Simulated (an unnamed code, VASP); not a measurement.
Two plane-wave programs on C

```
C
1.0
     2.40249    0.00000    0.00000
    -1.20124    2.08062    0.00000
     0.00000    0.00000    8.78926
C
8
Direct
  0.00000 0.00000 0.09001
  0.00000 0.00000 0.59001
  0.00000 0.00000 0.40999
  0.00000 0.00000 0.90999
  0.33333 0.66667 0.15782
  0.66667 0.33333 0.65782
  0.33333 0.66667 0.34218
  0.66667 0.33333 0.84218
```

Change from the starting cell: mode 21 frozen in at -0.024 Å, strain +e along z and -e/2 along x and y +0.0700.

Alike in both runs: task single point; functional LDA; k mesh 12 × 12 × 4; occupations gaussian, width 0.05 eV; no spin polarisation.

```csv
,VASP,unnamed code
version,VASP 6.6.1,unnamed code
potentials or method,"VASP PAW LDA potentials, release 64 (C), cutoff 520 eV","scalar-relativistic, plane waves, PAW"
valence electrons in the cell,32,32
```

The unnamed code gave:

| Quantity | Value |
| --- | --- |
| gap on the k mesh at the Fermi level (eV) | 2.93 |
| least direct gap on the mesh (eV) | 2.93 |
| pressure (GPa) | 4.0 |
| traceless stress, the component that is largest in VASP (GPa) | -86.27 |
| rms of the force components (eV/Å) | 0.924 |

Which values does VASP return?

gap on the k mesh at the Fermi level (eV): 2.92; least direct gap on the mesh (eV): 2.92; pressure (GPa): 5.7; traceless stress, the component that is largest in VASP (GPa): -86.44; rms of the force components (eV/Å): 0.906.

LDA's correlation is that of Perdew and Zunger in VASP and of Perdew and Wang (1992) in the unnamed code. Atom by atom the forces differ by 0.018 eV/Å (rms over components).

Time and hardware:

- unnamed code: 4.2 s of wall time on 2 threads of an Arm Neoverse N1, started by `dft run input.yaml --threads 2 --pin off --max-ram 4096MiB --backend cpu --events-out ev --progress --plain --runs-dir out`.

Each run was timed once on a shared host, so it is rough. A run may also have computed things that aren't shown. The unnamed code was a development build. These times show the scale of the cost.
